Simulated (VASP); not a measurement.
# FeO (P4_2/mmc) in VASP: further runs, part 3 of 3

VASP 6.6.1.

## 5. Single point, PBEsol, collinear spin, ferrimagnetic start

The input, INCAR:

```
SYSTEM = FeO
ALGO = Normal
EDIFF = 1E-6
ENCUT = 520
GGA = PS
ISIF = 2
ISMEAR = -1
ISPIN = 2
LASPH = .TRUE.
LCHARG = .FALSE.
LMAXMIX = 4
LORBIT = 11
LREAL = .FALSE.
LWAVE = .FALSE.
MAGMOM = 3 -1.5 0 0
NBANDS = 26
NELM = 150
PREC = Accurate
SIGMA = 0.05
```

The input, KPOINTS:

```
k-points
0
G
  9 9 5
  0 0 0
```

The input, POSCAR:

```
FeO
1.0
    3.0458920022      0.0000000000      0.0000000000
    0.0000000000      3.0458920022      0.0000000000
    0.0000000000      0.0000000000      5.4642115070
Fe O
2 2
Direct
    0.5000000000      0.0000000000      0.5000000000
    0.0000000000      0.5000000000      0.0000000000
    0.5000000000      0.5000000000      0.2500000000
    0.5000000000      0.5000000000      0.7500000000
```

Potentials or basis: VASP PAW PBE potentials, release 64 (Fe, O).

Started as:

```sh
cat potpaw_PBE.64/Fe/POTCAR potpaw_PBE.64/O/POTCAR > POTCAR
mpirun -np 1 vasp_std > vasp.out
```

OUTCAR:

```text
SYSTEM = FeO
   EDIFF = 1E-6
   ENCUT = 520
   GGA = PS
   ISIF = 2
   ISMEAR = -1
   ISPIN = 2
   LASPH = .TRUE.
   LORBIT = 11
   LREAL = .FALSE.
   NELM = 150
   PREC = Accurate

 ion  position               nearest neighbor table
   1  0.500  0.000  0.500-   3 2.05   4 2.05   3 2.05   4 2.05
   2  0.000  0.500  0.000-   3 2.05   4 2.05   3 2.05   4 2.05
   3  0.500  0.500  0.250-   1 2.05   2 2.05   1 2.05   2 2.05
   4  0.500  0.500  0.750-   1 2.05   2 2.05   1 2.05   2 2.05

  LATTYP: Found a simple tetragonal cell.
 ALAT       =     3.0458920022
 C/A-ratio  =     1.7939610147

  Lattice vectors:

 A1 = (   3.0458920022,   0.0000000000,   0.0000000000)
 A2 = (   0.0000000000,   3.0458920022,   0.0000000000)
 A3 = (   0.0000000000,   0.0000000000,   5.4642115070)

Analysis of symmetry for initial positions (statically):
=====================================================================
 Subroutine PRICEL returns:
 Original cell was already a primitive cell.

 Routine SETGRP: Setting up the symmetry group for a
 simple tetragonal supercell.

 Subroutine GETGRP returns: Found 16 space group operations
 (whereof  8 operations were pure point group operations)
 out of a pool of 16 trial point group operations.

The static configuration has the point symmetry D_2h.
 The point group associated with its full space group is D_4h.

Analysis of symmetry for dynamics (positions and initial velocities):
=====================================================================
 Subroutine PRICEL returns:
 Original cell was already a primitive cell.

 Routine SETGRP: Setting up the symmetry group for a
 simple tetragonal supercell.

 Subroutine GETGRP returns: Found 16 space group operations
 (whereof  8 operations were pure point group operations)
 out of a pool of 16 trial point group operations.

The dynamic configuration has the point symmetry D_2h.
 The point group associated with its full space group is D_4h.

Analysis of structural, dynamic, and magnetic symmetry:
=====================================================================
 Subroutine PRICEL returns:
 Original cell was already a primitive cell.

 Routine SETGRP: Setting up the symmetry group for a
 simple tetragonal supercell.

 Subroutine GETGRP returns: Found  8 space group operations
 (whereof  8 operations were pure point group operations)
 out of a pool of 16 trial point group operations.

The overall configuration has the point symmetry D_2h.

 Subroutine INISYM returns: Found  8 space group operations
 (whereof  8 operations are pure point group operations),
 and found     1 'primitive' translations

----------------------------------------------------------------------------------------

                                     Primitive cell

  volume of cell :      50.6940

  direct lattice vectors                    reciprocal lattice vectors
     3.045892002  0.000000000  0.000000000     0.328311050  0.000000000  0.000000000
     0.000000000  3.045892002  0.000000000     0.000000000  0.328311050  0.000000000
     0.000000000  0.000000000  5.464211507     0.000000000  0.000000000  0.183009021

  length of vectors
[... 85 lines left out ...]
   NELM   =    150;   NELMIN=  2; NELMDL= -5     # of ELM steps
   EDIFF  = 0.1E-05   stopping-criterion for ELM
   LREAL  =      F    real-space projection
   EDIFFG = 0.1E-04   stopping-criterion for IOM
   NSW    =      0    number of steps for IOM
   IBRION =     -1    ionic relax: 0-MD 1-quasi-New 2-CG
   NFREE  =      0    steps in history (QN), initial steepest desc. (CG)
   ISIF   =      2    stress and relaxation
   ISYM   =      2    0-nonsym 1-usesym 2-fastsym
   POTIM  = 0.5000    time-step for ionic-motion
   TEBEG  =    0.0;   TEEND  =   0.0 temperature during run
   PSTRESS=    0.0 pullay stress
   NELECT =      28.0000    total number of electrons
   NUPDOWN=      -1.0000    fix difference up-down
   EMIN   =  10.00;   EMAX   =-10.00  energy-range for DOS
   EFERMI =   0.00;   METHOD = LEGACY
   ISMEAR =    -1;   SIGMA  =   0.05  broadening in eV -4-tet -1-fermi 0-gaus
   EFERMI_NEDOS =   21; number of points for ismear=-14 and -15
   IALGO  =     38    algorithm
   IMIX   =      4    mixing-type and parameters
     AMIX     =   0.40;   BMIX     =  1.00
     AMIX_MAG =   1.60;   BMIX_MAG =  1.00
  volume/ion in A,a.u.               =      12.67        85.52
  Fermi-wavevector in a.u.,A,eV,Ry     =   1.343204  2.538288 24.547594  1.804197
  Thomas-Fermi vector in A             =   2.471297
   LORBIT       =     11    0 simple, 1 ext, 2 COOP (PROOUT), +10 PAW based schemes
   GGA     = PS    functional components
   LHFCALC =     F    Hartree Fock is set to
   AEXX    =    0.0000 exact exchange contribution
   IVDW    =     0    specifies the selected vdW correction
   LEPSILON=     F    determine dielectric tensor
   LRPA    =     F    only Hartree local field effects (RPA)
 spin polarized calculation
  energy-cutoff  :      520.00
  volume of cell :       50.69
 maximum number of plane-waves:      1380
 NGX is ok and might be reduce to    24

 number of electron      28.0000006 magnetization       0.0003481

 number of electron      28.0000006 magnetization      -0.0002204

 Free energy of the ion-electron system (eV)
  ---------------------------------------------------
  ext. energy  EPLUGINS =         0.00000000
  ---------------------------------------------------
  free energy    TOTEN  =       -31.52658240 eV

  energy without entropy =      -31.48420301  energy(sigma->0) =      -31.50539271

 E-fermi :   3.6337     XC(G=0): -11.0055

 val. band max:        3.6316141429   @ k =  -0.2222   0.4444   0.2000
 cond. band min:       3.6348528398   @ k =  -0.1111   0.3333   0.2000
 fundamental gap:      0.0032386969
 Fermi energy:         3.6337149959

 spin component 1

 k-point     1 :       0.0000    0.0000    0.0000
  band No.  band energies     occupation
      1     -15.9907      1.00000
      2     -14.9965      1.00000
      3      -4.2891      1.00000
      4      -2.1751      1.00000
      5      -1.4119      1.00000
      6      -0.3114      1.00000
[... 685 lines left out ...]
     25      15.3389      0.00000
     26      16.7765      0.00000

 [... further k-points ...]

 spin component 2

 k-point     1 :       0.0000    0.0000    0.0000
  band No.  band energies     occupation
      1     -15.9907      1.00000
      2     -14.9965      1.00000
      3      -4.2891      1.00000
      4      -2.1755      1.00000
      5      -1.4119      1.00000
      6      -0.3113      1.00000
[... 685 lines left out ...]
     25      15.5788      0.00000
     26      16.6054      0.00000

 [... further k-points ...]

------------------------ aborting loop because EDIFF is reached ----------------------------------------

  FORCE on cell =-STRESS in cart. coord.  units (eV):
  Direction    XX          YY          ZZ          XY          YZ          ZX
  --------------------------------------------------------------------------------------
  -------------------------------------------------------------------------------------
  Total       -5.3226152     -5.3149328     -6.6386008      0.0000000      0.0000000      0.0000000
  in kB     -168.2205885   -167.9777877   -209.8121501      0.0000000      0.0000000      0.0000000
  external PRESSURE =    -182.0035088 kB  Pullay stress =       0.0000000 kB

 VOLUME and BASIS-vectors are now :
 -----------------------------------------------------------------------------
  energy-cutoff  :      520.00
  volume of cell :       50.69
      direct lattice vectors                 reciprocal lattice vectors
     3.045892002  0.000000000  0.000000000     0.328311050  0.000000000  0.000000000
     0.000000000  3.045892002  0.000000000     0.000000000  0.328311050  0.000000000
     0.000000000  0.000000000  5.464211507     0.000000000  0.000000000  0.183009021

 POSITION                                       TOTAL-FORCE (eV/Angst)
 -----------------------------------------------------------------------------------
      1.52295      0.00000      2.73211         0.000000     -0.000000      0.000000
      0.00000      1.52295      0.00000         0.000000     -0.000000      0.000000
      1.52295      1.52295      1.36605         0.000000      0.000000     -0.000468
      1.52295      1.52295      4.09816         0.000000     -0.000000      0.000468
 -----------------------------------------------------------------------------------
    total drift:                                0.000000     -0.000000     -0.000000

  FREE ENERGIE OF THE ION-ELECTRON SYSTEM (eV)
  ---------------------------------------------------
  free  energy   TOTEN  =       -31.5265824042 eV

  energy  without entropy=      -31.4842030084  energy(sigma->0) =      -31.50539271

 total charge

# of ion       s       p       d       tot
------------------------------------------
    1        0.343   0.363   6.021   6.727
    2        0.343   0.363   6.022   6.728
    3        1.559   3.382   0.000   4.941
    4        1.559   3.382   0.000   4.941
--------------------------------------------------
tot          3.805   7.489  12.044  23.338

 magnetization (x)

# of ion       s       p       d       tot
------------------------------------------
    1        0.007   0.005   3.308   3.319
    2       -0.007  -0.005  -3.307  -3.318
    3       -0.000  -0.000   0.000  -0.000
    4       -0.000  -0.000   0.000  -0.000
--------------------------------------------------
tot          0.000   0.000   0.001   0.001
```

Wall time 4.5 min (1 thread of Oxide Virtual Turin-like, shared host); peak memory 0.25 GiB.

What came out:

- Free energy: -31.5266 eV
- Pressure: -18.2 GPa
- Band gap on the k mesh: zero (filled and empty bands overlap)
- Net moment: 0.00 μB per cell
- Site moments: Fe +3.32, -3.32; O -0.00 μB
- Valence electrons inside the program's atomic spheres: Fe 6.73; O 4.94

Caveat: the cell stands under tension; the PAW data sets were made with another functional, which shifts forces and pressure a little; semilocal functionals often make such compounds metallic where correlation or magnetic order opens a gap, which also shifts bond lengths.

## 6. Overview

| spin | gap on the mesh (eV) | pressure (GPa) | moment (μB) |
| --- | --- | --- | --- |
| off | none | -36.9 | - |
| collinear, ferromagnetic start | none | -15.9 | 7.38 |
| collinear, antiferromagnetic start | none | -18.2 | 0.00 |
| collinear, ferrimagnetic start | none | -18.2 | 0.00 |

Alike in all rows: task single point; level PBEsol; potentials or basis VASP PAW PBE potentials, release 64 (Fe, O); cell as given; k mesh 9 × 9 × 5; cutoff (eV) 520; smearing fermi-dirac 0.05 eV.

Caveats: the PAW data sets were made with another functional, which shifts forces and pressure a little; semilocal functionals often make such compounds metallic where correlation or magnetic order opens a gap, which also shifts bond lengths; the cell stands under tension (at least some runs); the stress differs along the axes, from -42 to -34 GPa (at least some runs); the run started ferromagnetic, and an antiferromagnetic order may lie lower in energy (at least some runs).

Absolute energies hang on the potentials; compare differences alone.
